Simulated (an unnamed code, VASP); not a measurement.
**One calculation of Zr, two programs**

```
CELL_PARAMETERS angstrom
3.20777 0.00000 0.00000
-1.60388 2.77801 0.00000
0.00000 0.00000 10.54401
ATOMIC_POSITIONS crystal
Zr 0.00000 0.00000 0.00000
Zr 0.00000 0.00000 0.50000
Zr 0.33333 0.66667 0.25000
Zr 0.66667 0.33333 0.75000
```

Alike in both runs: task single point; functional LDA; k mesh 13 × 13 × 4; occupations fermi-dirac, width 0.1 eV; no spin polarisation.

|  | VASP | unnamed code |
| --- | --- | --- |
| version | VASP 6.6.1 | unnamed code |
| potentials or method | VASP PAW LDA potentials, release 64 (Zr_sv), cutoff 520 eV | plane waves (420 eV) with PAW, scalar-relativistic |
| valence electrons in the cell | 48 | 48 |

```tsv
	VASP	unnamed code	unnamed code less VASP
pressure (GPa)	-6.7	-6.8	-0.08
traceless stress, the component that is largest in VASP (GPa)	-0.50	-0.52	-0.023
```

LDA's correlation is that of Perdew and Zunger in VASP and of Perdew and Wang (1992) in the unnamed code.
